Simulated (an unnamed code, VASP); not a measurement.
One calculation of SiSeS, two programs

```xyz
3
Lattice="3.3347 0.0000 0.0000 -1.6673 2.8879 0.0000 0.0000 0.0000 29.5720" Properties=species:S:1:pos:R:3 pbc="T T T"
Si    0.0000    1.9253    9.0524
S     1.6673    0.9626   10.4807
Se    1.6673    0.9626    7.4669
```

Alike in both runs: task single point; functional PBE; k mesh 12 × 12 × 1; occupations fermi-dirac, width 0.02 eV; no spin polarisation.

```csv
,VASP,unnamed code
version,VASP 6.6.1,unnamed code
potentials or method,"VASP PAW PBE potentials, release 64 (Si, S, Se)","plane waves, PAW"
plane-wave cutoff (eV),520,420
valence electrons in the cell,16,26
```

|  | VASP | unnamed code | unnamed code less VASP |
| --- | --- | --- | --- |
| rms of the force components (eV/Å) | 0.218 | 0.209 | -0.0091 |

Atom by atom the forces differ by 0.015 eV/Å (rms over components). VASP's potentials hold 16 valence electrons a cell and the unnamed code's 26, so a difference there can come from the potentials and not from the codes.

Cost of the runs:

- unnamed code: 6 s of wall time on 2 threads of an Arm Neoverse V1, started by `dft run input.yaml --threads 2 --pin off --max-ram 2764MiB --backend cpu --events-out ev --progress --plain --runs-dir out`.

Each time is that of a single run on a host shared with other jobs, which can slow it. A run may also have computed things that aren't shown. The unnamed code was a development build. These times show the scale of the cost.
